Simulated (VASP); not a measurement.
Set up this calculation in VASP 6.6.1, as the native input.

| Quantity | Value |
| --- | --- |
| Task | single point |
| Functional | PBEsol |
| Potentials or basis | VASP PAW PBE potentials, release 64 (Co, Si) |
| Cutoff | 520 eV |
| k mesh | 12 × 12 × 10 |
| Occupations | gaussian, width 0.15 eV |
| Spin | no spin polarisation |
| Dipole correction | no |
| Further INCAR settings | ALGO = Fast; EDIFF = 1e-07; NBANDS = 41 |

The structure of Co3Si lies in POSCAR:

```
Co3Si
1.0
    4.8891302239      0.0000000000      0.0000000000
   -2.4445651119      4.2341109763      0.0000000000
    0.0000000000      0.0000000000      3.9040737741
Co Si
6 2
Direct
    0.1664189026      0.3328378052      0.7500000000
    0.6671621948      0.8335810974      0.7500000000
    0.1664189026      0.8335810974      0.7500000000
    0.8335810974      0.6671621948      0.2500000000
    0.3328378052      0.1664189026      0.2500000000
    0.8335810974      0.1664189026      0.2500000000
    0.6666666667      0.3333333333      0.7500000000
    0.3333333333      0.6666666667      0.2500000000
```

These files were run (other wordings do the same):

INCAR

```
SYSTEM = Co3Si
PREC     = Accurate       ! precision mode
ENCUT    = 520            ! plane-wave cutoff, eV
EDIFF    = 1E-7           ! SCF threshold, eV
ISMEAR   = 0              ! smearing method
SIGMA    = 0.15           ! smearing width, eV
LREAL    = .FALSE.        ! projectors in reciprocal space
LASPH    = .TRUE.         ! aspherical terms in the spheres
NELM     = 80             ! most SCF steps
ALGO     = Fast           ! electronic algorithm
ISIF     = 2              ! what is computed and relaxed
LWAVE    = .FALSE.        ! write WAVECAR
LCHARG   = .TRUE.         ! write CHGCAR
GGA      = PS             ! functional
LELF     = .TRUE.         ! ELF
LVHAR    = .TRUE.       
NBANDS   = 41             ! bands
```

KPOINTS

```
Automatic mesh
0
G
  12 12 10
  0 0 0
```

Potentials or basis: VASP PAW PBE potentials, release 64 (Co, Si).

Launch:

```console
$ cat potpaw_PBE.64/Co/POTCAR potpaw_PBE.64/Si/POTCAR > POTCAR
$ mpirun -np 1 vasp_std > vasp.out
```

It gave:

| Property | Result |
| --- | --- |
| Pressure | -0.3 GPa |
| Largest force | 0.016 eV/Å |
| Band gap on the k mesh | zero (bands 31 and 32 overlap by 0.58 eV) |

Caveat: the PAW data sets were made with another functional, which shifts forces and pressure a little; the run has no spin polarisation.

It took 7.9 min on 1 thread of Intel(R) Xeon(R) Platinum 8375C CPU @ 2.90GHz (Ice Lake) (shared host), peak memory 0.39 GiB.
